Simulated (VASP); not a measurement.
A run of VASP 6.6.1:

The input POSCAR:

```
CuI
1.0
    0.0000000000      5.7151960000      5.7151960000
    5.7151960000      0.0000000000      5.7151960000
    5.7151960000      5.7151960000      0.0000000000
Cu I
8 8
Direct
    0.0008010224      0.0018660777     -0.0033440673
   -0.0001793464      0.0000194219      0.4975789107
    0.0013460606      0.4969204906      0.0003588678
    0.0012803585      0.5000443554      0.4981014649
    0.4974662286     -0.0012020585      0.0002440861
    0.5026705121     -0.0015480659      0.4994947680
    0.5013237516      0.5013723939      0.0005470504
    0.5020763067      0.5002810927      0.5012677605
    0.2493598645      0.2495355365      0.2514348589
    0.2495162896      0.2497047345      0.7491647706
    0.2516413260      0.7492489321      0.2508390788
    0.2490199811      0.7512284793      0.7501002590
    0.7496529428      0.2522658016      0.2488069526
    0.7485481688      0.2506646316      0.7501983309
    0.7509913046      0.7478956977      0.2520679081
    0.7494083318      0.7490872579      0.7500831992
```

Contents of INCAR.step1:

```
PREC = Accurate
ENCUT = 520
ISMEAR = -1
SIGMA = 0.026
LREAL = Auto
LASPH = True
NELM = 60
NBANDS = 86
GGA = PE
ALGO = Normal
EDIFF = 1E-4
LWAVE = True
LCHARG = False
```

The input INCAR.step2:

```
PREC = Accurate
ENCUT = 520
EDIFF = 1E-6
ISMEAR = -1
SIGMA = 0.026
LREAL = Auto
LASPH = True
NELM = 60
ALGO = Normal
ISIF = 2
LWAVE = False
LCHARG = False
METAGGA = R2SCAN
LMIXTAU = True
NBANDS = 86
ISTART = 1
```

KPOINTS

```
Automatic mesh
0
Gamma
  2 2 2
```

Potentials or basis: VASP PAW PBE potentials, release 64 (Cu, I).

The run is started by

```bash
$ cat potpaw_PBE.64/Cu/POTCAR potpaw_PBE.64/I/POTCAR > POTCAR
$ cp INCAR.step1 INCAR
$ mpirun -np 1 vasp_std > vasp.out
$ cp INCAR.step2 INCAR
$ mpirun -np 1 vasp_std > vasp.out
```

Hardware: 1 thread of Intel(R) Xeon(R) 6975P-C (Granite Rapids) (shared host).

Question: Estimate the wall time of this run.

Answer: Wall time 19 min on 1 thread of Intel(R) Xeon(R) 6975P-C (Granite Rapids), with other jobs on the host, peak memory 0.64 GiB. Counts: k points 8.
